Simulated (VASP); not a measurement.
# Nb2PdSe4 (I422) in VASP: single point with PBE

Aim: the single point of Nb2PdSe4 with PBE.

All numbers are computed with VASP 6.6.1; they aren't measurements. Logs are shortened: lines on timing, memory, paths and dates and some standing lists are left out, and cuts for length are marked.

**1. The cell of the first run**

The structure is tetragonal, space group I422 (No. 97). Conventional cell: a = 6.850 Å, b = 6.850 Å, c = 6.404 Å, α = 90.00°, β = 90.00°, γ = 90.00°. Within 3.5 Å of Nb (site symmetry 222) lie 8 Se at 2.53 to 3.30 Å and 2 Nb at 3.20 Å and 2 Pd at 3.43 Å. Within 3.9 Å of Pd (site symmetry 422) lie 8 Se at 2.94 Å and 4 Nb at 3.43 Å. Within 3.5 Å of Se (site symmetry 2) lie 4 Nb at 2.53 to 3.30 Å and 2 Pd at 2.94 Å and 6 Se at 3.33 to 3.49 Å.

The cell was generated, and may not be a known phase.

**2. Single point, PBE**

Contents of INCAR:

```
SYSTEM = Nb2PdSe4
ALGO     = Normal         ! electronic algorithm
EDIFF    = 1E-6           ! SCF threshold, eV
ENCUT    = 500            ! plane-wave cutoff, eV
GGA      = PE             ! functional
GGA_COMPAT= .False.      
ISIF     = 2              ! what is computed and relaxed
ISMEAR   = 0              ! smearing method
LASPH    = .True.         ! aspherical terms in the spheres
LCHARG   = .True.         ! write CHGCAR
LELF     = .True.         ! ELF
LREAL    = .False.        ! projectors in reciprocal space
LVHAR    = .True.       
LWAVE    = .False.        ! write WAVECAR
NBANDS   = 39             ! bands
NELM     = 120            ! most SCF steps
PREC     = Accurate       ! precision mode
SIGMA    = 0.15           ! smearing width, eV
```

Contents of KPOINTS:

```
k-points
0
Gamma
  3 3 3
  0 0 0
```

Contents of POSCAR:

```
Nb2PdSe4
1.0
   -3.4252432332      3.4252432332      3.2018176064
    3.4252432332     -3.4252432332      3.2018176064
    3.4252432332      3.4252432332     -3.2018176064
Nb Pd Se
2 1 4
Direct
    0.5000000000      0.0000000000      0.5000000000
    0.0000000000      0.5000000000      0.5000000000
    0.0000000000      0.0000000000      0.0000000000
    0.9523630628      0.4523630628      0.9047261256
    0.0476369372      0.9523630628      0.5000000000
    0.4523630628      0.5476369372      0.5000000000
    0.5476369372      0.0476369372      0.0952738744
```

Potentials or basis: VASP PAW PBE potentials, release 64 (Nb_sv, Pd, Se).

Launch:

```console
cat potpaw_PBE.64/Nb_sv/POTCAR potpaw_PBE.64/Pd/POTCAR potpaw_PBE.64/Se/POTCAR > POTCAR
mpirun -np 1 vasp_std > vasp.out
```

OUTCAR:

```text
SYSTEM = Nb2PdSe4
   EDIFF = 1E-6
   ENCUT = 500
   GGA = PE
   ISIF = 2
   ISMEAR = 0
   LASPH = .True.
   LREAL = .False.
   NELM = 120
   PREC = Accurate

 ion  position               nearest neighbor table
   1  0.500  0.000  0.500-   7 2.53   4 2.53   6 2.53   5 2.53
   2  0.000  0.500  0.500-   4 2.53   7 2.53   6 2.53   5 2.53
   3  0.000  0.000  0.000-   7 2.94   4 2.94   5 2.94   5 2.94   6 2.94   6 2.94   7 2.94   4 2.94

   4  0.952  0.452  0.905-   2 2.53   1 2.53   3 2.94   3 2.94
   5  0.048  0.952  0.500-   1 2.53   2 2.53   3 2.94   3 2.94
   6  0.452  0.548  0.500-   1 2.53   2 2.53   3 2.94   3 2.94
   7  0.548  0.048  0.095-   1 2.53   2 2.53   3 2.94   3 2.94

  LATTYP: Found a body centered tetragonal cell.
 ALAT       =     6.8504864664
 C/A-ratio  =     0.9347708727

  Lattice vectors:

 A1 = (  -3.4252432332,   3.4252432332,   3.2018176064)
 A2 = (   3.4252432332,  -3.4252432332,   3.2018176064)
 A3 = (   3.4252432332,   3.4252432332,  -3.2018176064)

Analysis of symmetry for initial positions (statically):
=====================================================================
 Subroutine PRICEL returns:
 Original cell was already a primitive cell.

 Routine SETGRP: Setting up the symmetry group for a
 body centered tetragonal supercell.

 Subroutine GETGRP returns: Found  8 space group operations
 (whereof  8 operations were pure point group operations)
 out of a pool of 16 trial point group operations.

The static configuration has the point symmetry D_4 .

Analysis of symmetry for dynamics (positions and initial velocities):
=====================================================================
 Subroutine PRICEL returns:
 Original cell was already a primitive cell.

 Routine SETGRP: Setting up the symmetry group for a
 body centered tetragonal supercell.

 Subroutine GETGRP returns: Found  8 space group operations
 (whereof  8 operations were pure point group operations)
 out of a pool of 16 trial point group operations.

The dynamic configuration has the point symmetry D_4 .

 Subroutine INISYM returns: Found  8 space group operations
 (whereof  8 operations are pure point group operations),
 and found     1 'primitive' translations

----------------------------------------------------------------------------------------

                                     Primitive cell

  volume of cell :     150.2586

  direct lattice vectors                    reciprocal lattice vectors
    -3.425243233  3.425243233  3.201817606     0.000000000  0.145975035  0.156161300
     3.425243233 -3.425243233  3.201817606     0.145975035  0.000000000  0.156161300
     3.425243233  3.425243233 -3.201817606     0.145975035  0.145975035  0.000000000

  length of vectors
     5.806566834  5.806566834  5.806566834     0.213764034  0.213764034  0.206439874

  position of ions in fractional coordinates (direct lattice)
     0.500000000  0.000000000  0.500000000
     0.000000000  0.500000000  0.500000000
     0.000000000  0.000000000  0.000000000
     0.952363063  0.452363063  0.904726126
     0.047636937  0.952363063  0.500000000
     0.452363063  0.547636937  0.500000000
     0.547636937  0.047636937  0.095273874

  ion indices of the primitive-cell ions
   primitive index   ion index
                 1           1
                 2           2
                 3           3
                 4           4
                 5           5
                 6           6
                 7           7

----------------------------------------------------------------------------------------

 KPOINTS: k-points

Automatic generation of k-mesh.
 Grid dimensions read from file:
 generate k-points for:    3    3    3

 Generating k-lattice:

  Cartesian coordinates                     Fractional coordinates (reciprocal lattice)
     0.000000000  0.048658345  0.052053767     0.333333333  0.000000000 -0.000000000
     0.048658345  0.000000000  0.052053767     0.000000000  0.333333333 -0.000000000
     0.048658345  0.048658345  0.000000000     0.000000000  0.000000000  0.333333333

  Length of vectors
     0.071254678  0.071254678  0.068813291

  Shift w.r.t. Gamma in fractional coordinates (k-lattice)
     0.000000000  0.000000000  0.000000000

 Subroutine IBZKPT returns following result:
 ===========================================

 Found      6 irreducible k-points:

 Following reciprocal coordinates:
            Coordinates               Weight
  0.000000  0.000000  0.000000      1.000000
  0.333333  0.000000 -0.000000      8.000000
  0.333333  0.333333 -0.000000      8.000000
 -0.333333  0.333333  0.000000      4.000000
 -0.333333  0.333333  0.333333      4.000000
 -0.333333 -0.333333  0.333333      2.000000
   k-points           NKPTS =      6   k-points in BZ     NKDIM =      6   number of bands    NBANDS=     39
   number of dos      NEDOS =    301   number of ions     NIONS =      7
   total plane-waves  NPLWV =  74088
   dimension x,y,z NGX =    42 NGY =   42 NGZ =   42
   dimension x,y,z NGXF=    84 NGYF=   84 NGZF=   84
   ions per type =               2   1   4
   NGX,Y,Z   is equivalent  to a cutoff of  12.02, 12.02, 12.02 a.u.
   NGXF,Y,Z  is equivalent  to a cutoff of  24.05, 24.05, 24.05 a.u.
 SYSTEM =  Nb2PdSe4
   PREC   = accura    normal or accurate (medium, high low for compatibility)
   ISTART =      0    job   : 0-new  1-cont  2-samecut
   ICHARG =      2    charge: 1-file 2-atom 10-const
   ISPIN  =      1    spin polarized calculation?
   LNONCOLLINEAR =      F non collinear calculations
   LSORBIT =      F    spin-orbit coupling
   LASPH  =      T    aspherical Exc in radial PAW
   ENCUT  =  500.0 eV  36.75 Ry    6.06 a.u.  10.59 10.59 10.59*2*pi/ulx,y,z
   NELM   =    120;   NELMIN=  2; NELMDL= -5     # of ELM steps
   EDIFF  = 0.1E-05   stopping-criterion for ELM
   LREAL  =      F    real-space projection
   EDIFFG = 0.1E-04   stopping-criterion for IOM
   NSW    =      0    number of steps for IOM
   IBRION =     -1    ionic relax: 0-MD 1-quasi-New 2-CG
   NFREE  =      0    steps in history (QN), initial steepest desc. (CG)
   ISIF   =      2    stress and relaxation
   ISYM   =      2    0-nonsym 1-usesym 2-fastsym
   POTIM  = 0.5000    time-step for ionic-motion
   TEBEG  =    0.0;   TEEND  =   0.0 temperature during run
   PSTRESS=    0.0 pullay stress
   NELECT =      60.0000    total number of electrons
   NUPDOWN=      -1.0000    fix difference up-down
   EMIN   =  10.00;   EMAX   =-10.00  energy-range for DOS
   EFERMI =   0.00;   METHOD = LEGACY
   ISMEAR =     0;   SIGMA  =   0.15  broadening in eV -4-tet -1-fermi 0-gaus
   EFERMI_NEDOS =   21; number of points for ismear=-14 and -15
   IALGO  =     38    algorithm
   IMIX   =      4    mixing-type and parameters
     AMIX     =   0.40;   BMIX     =  1.00
     AMIX_MAG =   1.60;   BMIX_MAG =  1.00
  volume/ion in A,a.u.               =      21.47       144.86
  Fermi-wavevector in a.u.,A,eV,Ry     =   1.205532  2.278125 19.773451  1.453308
  Thomas-Fermi vector in A             =   2.341226
   LORBIT       =      0    0 simple, 1 ext, 2 COOP (PROOUT), +10 PAW based schemes
   GGA     = PE    functional components
   LHFCALC =     F    Hartree Fock is set to
   AEXX    =    0.0000 exact exchange contribution
   IVDW    =     0    specifies the selected vdW correction
   LEPSILON=     F    determine dielectric tensor
   LRPA    =     F    only Hartree local field effects (RPA)
 non-spin polarized calculation
 Gauss-broadening in eV      SIGMA  =   0.15
  energy-cutoff  :      500.00
  volume of cell :      150.26
 maximum number of plane-waves:      3875
 NGX is ok and might be reduce to    42

 number of electron      60.0000008 magnetization

 Free energy of the ion-electron system (eV)
  ---------------------------------------------------
  ext. energy  EPLUGINS =         0.00000000
  ---------------------------------------------------
  free energy    TOTEN  =       -42.04292575 eV

  energy without entropy =      -42.00140526  energy(sigma->0) =      -42.02216551

 E-fermi :   6.3325     XC(G=0): -10.4899

 val. band max:        6.3070334785   @ k =  -0.3333   0.3333   0.3333
 cond. band min:       6.5274548961   @ k =  -0.3333  -0.3333   0.3333
 fundamental gap:      0.2204214176
 Fermi energy:         6.3324957869

 k-point     1 :       0.0000    0.0000    0.0000
  band No.  band energies     occupation
      1     -49.1921      2.00000
      2     -49.1626      2.00000
      3     -25.4195      2.00000
      4     -25.3232      2.00000
      5     -25.3232      2.00000
      6     -25.2547      2.00000
[... 31 lines left out ...]
     38       8.3204      0.00000
     39       8.8038      0.00000

 k-point     2 :       0.3333    0.0000   -0.0000
  band No.  band energies     occupation
      1     -49.1847      2.00000
      2     -49.1700      2.00000
      3     -25.3297      2.00000
      4     -25.3240      2.00000
      5     -25.3102      2.00000
      6     -25.2686      2.00000
[... 31 lines left out ...]
     38       9.4783      0.00000
     39       9.8086      0.00000

 k-point     3 :       0.3333    0.3333   -0.0000
  band No.  band energies     occupation
      1     -49.1847      2.00000
      2     -49.1700      2.00000
      3     -25.3305      2.00000
      4     -25.3254      2.00000
      5     -25.3113      2.00000
      6     -25.2679      2.00000
[... 31 lines left out ...]
     38       9.7585      0.00000
     39       9.7854      0.00000

 k-point     4 :      -0.3333    0.3333    0.0000
  band No.  band energies     occupation
      1     -49.1920      2.00000
      2     -49.1627      2.00000
      3     -25.4205      2.00000
      4     -25.3277      2.00000
      5     -25.3226      2.00000
      6     -25.2555      2.00000
[... 31 lines left out ...]
     38       9.3498      0.00000
     39       9.4642      0.00000

 k-point     5 :      -0.3333    0.3333    0.3333
  band No.  band energies     occupation
      1     -49.1919      2.00000
      2     -49.1627      2.00000
      3     -25.4215      2.00000
      4     -25.3270      2.00000
      5     -25.3269      2.00000
      6     -25.2525      2.00000
[... 31 lines left out ...]
     38       9.8136      0.00000
     39       9.8969      0.00000

 k-point     6 :      -0.3333   -0.3333    0.3333
  band No.  band energies     occupation
      1     -49.1846      2.00000
      2     -49.1701      2.00000
      3     -25.3314      2.00000
      4     -25.3259      2.00000
      5     -25.3131      2.00000
      6     -25.2664      2.00000
[... 31 lines left out ...]
     38       9.6193      0.00000
     39       9.7787      0.00000

------------------------ aborting loop because EDIFF is reached ----------------------------------------

  FORCE on cell =-STRESS in cart. coord.  units (eV):
  Direction    XX          YY          ZZ          XY          YZ          ZX
  --------------------------------------------------------------------------------------
  -------------------------------------------------------------------------------------
  Total       -0.1844539     -0.1844539     -0.0810779      0.0000000     -0.0000000      0.0000000
  in kB       -1.9667948     -1.9667948     -0.8645172      0.0000000     -0.0000000      0.0000000
  external PRESSURE =      -1.5993689 kB  Pullay stress =       0.0000000 kB

 VOLUME and BASIS-vectors are now :
 -----------------------------------------------------------------------------
  energy-cutoff  :      500.00
  volume of cell :      150.26
      direct lattice vectors                 reciprocal lattice vectors
    -3.425243233  3.425243233  3.201817606     0.000000000  0.145975035  0.156161300
     3.425243233 -3.425243233  3.201817606     0.145975035  0.000000000  0.156161300
     3.425243233  3.425243233 -3.201817606     0.145975035  0.145975035  0.000000000

 POSITION                                       TOTAL-FORCE (eV/Angst)
 -----------------------------------------------------------------------------------
      0.00000      3.42524      0.00000         0.000000     -0.000000     -0.000000
      3.42524      0.00000      0.00000         0.000000     -0.000000     -0.000000
      0.00000      0.00000      0.00000         0.000000     -0.000000     -0.000000
      1.38629      4.81153      1.60091        -0.025670     -0.025670     -0.000000
      4.81153     -1.38629      1.60091        -0.025670      0.025670     -0.000000
      2.03896      1.38629      1.60091         0.025670     -0.025670      0.000000
     -1.38629      2.03896      1.60091         0.025670      0.025670      0.000000
 -----------------------------------------------------------------------------------
    total drift:                                0.000000     -0.000000      0.000000

  FREE ENERGIE OF THE ION-ELECTRON SYSTEM (eV)
  ---------------------------------------------------
  free  energy   TOTEN  =       -42.0429257518 eV

  energy  without entropy=      -42.0014052596  energy(sigma->0) =      -42.02216551
```

Run time: 72 s. Hardware: 1 thread of Intel Xeon 8481C, shared host; peak memory 0.27 GiB.

What came out:

```yaml
Free_energy: -42.0429 eV
Pressure: -0.2 GPa
Largest_force: 0.036 eV/Å
Band_gap_on_the_k_mesh: zero (bands 30 and 31 overlap by 0.21 eV)
```

Forces in eV/Å, atoms in the order of the input:
```
Nb   0.000  0.000  0.000
Nb   0.000  0.000  0.000
Pd   0.000  0.000  0.000
Se  -0.026 -0.026  0.000
Se  -0.026  0.026  0.000
Se   0.026 -0.026  0.000
Se   0.026  0.026  0.000
```

Stress tensor (GPa, compression positive):
```
-0.20  0.00  0.00
 0.00 -0.20  0.00
 0.00  0.00 -0.09
```

Caveat: the k points lie up to 0.45 Å⁻¹ apart.

The gap in the log of VASP goes by the Fermi energy; the results here count the filled bands.